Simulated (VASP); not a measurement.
Wanted: the native input for a VASP 6.6.1 run.

```yaml
Task: single point
Functional: PBE
Potentials_or_basis: VASP PAW PBE potentials, release 64 (Zn, F)
Cutoff: 600 eV
k_mesh: 4 × 4 × 4
Occupations: gaussian, width 0.02 eV
Spin: no spin polarisation
Dipole_correction: no
Further_INCAR_settings: ALGO = Normal; EDIFF = 1e-06; NBANDS = 93
```

The structure of ZnF2 lies in POSCAR:

```
ZnF2
1.0
   -5.3434613335      5.3434613335      5.3434613335
    5.3434613335     -5.3434613335      5.3434613335
    5.3434613335      5.3434613335     -5.3434613335
Zn F
6 12
Direct
    0.5000000000      0.7500000000      0.2500000000
    0.7500000000      0.2500000000      0.5000000000
    0.7500000000      0.5000000000      0.2500000000
    0.5000000000      0.2500000000      0.7500000000
    0.2500000000      0.7500000000      0.5000000000
    0.2500000000      0.5000000000      0.7500000000
    0.6474077122      0.0000000000      0.3525922878
    0.6474077122      0.6474077122      0.2948154244
    0.3525922878      0.7051845756      0.3525922878
    0.3525922878      0.6474077122      0.0000000000
    0.7051845756      0.3525922878      0.3525922878
    0.6474077122      0.2948154244      0.6474077122
    0.0000000000      0.3525922878      0.6474077122
    0.6474077122      0.3525922878      0.0000000000
    0.0000000000      0.6474077122      0.3525922878
    0.3525922878      0.0000000000      0.6474077122
    0.3525922878      0.3525922878      0.7051845756
    0.2948154244      0.6474077122      0.6474077122
```

These files were run (other wordings do the same):

INCAR

```
SYSTEM = ZnF2
ALGO     = Normal         ! electronic algorithm
EDIFF    = 1E-6           ! SCF threshold, eV
ENCUT    = 600            ! plane-wave cutoff, eV
GGA      = PE             ! functional
GGA_COMPAT= .FALSE.      
ISIF     = 2              ! what is computed and relaxed
ISMEAR   = 0              ! smearing method
LASPH    = .TRUE.         ! aspherical terms in the spheres
LCHARG   = .TRUE.         ! write CHGCAR
LELF     = .TRUE.         ! ELF
LREAL    = .FALSE.        ! projectors in reciprocal space
LVHAR    = .TRUE.       
LWAVE    = .FALSE.        ! write WAVECAR
NBANDS   = 93             ! bands
NELM     = 120            ! most SCF steps
PREC     = Accurate       ! precision mode
SIGMA    = 0.02           ! smearing width, eV
```

KPOINTS

```
k-points
0
G
  4 4 4
  0 0 0
```

Potentials or basis: VASP PAW PBE potentials, release 64 (Zn, F).

Command:

```console
$ cat potpaw_PBE.64/Zn/POTCAR potpaw_PBE.64/F/POTCAR > POTCAR
$ mpirun -np 1 vasp_std > vasp.out
```

Results of the run:

The pressure is 0.3 GPa and the largest force is 0.028 eV/Å. The band gap on the k mesh is 4.38 eV.

Run time: 13 min on 1 thread of AMD EPYC 9R45 96-Core Processor (Zen 5), on a shared host, peak memory 1.1 GiB.
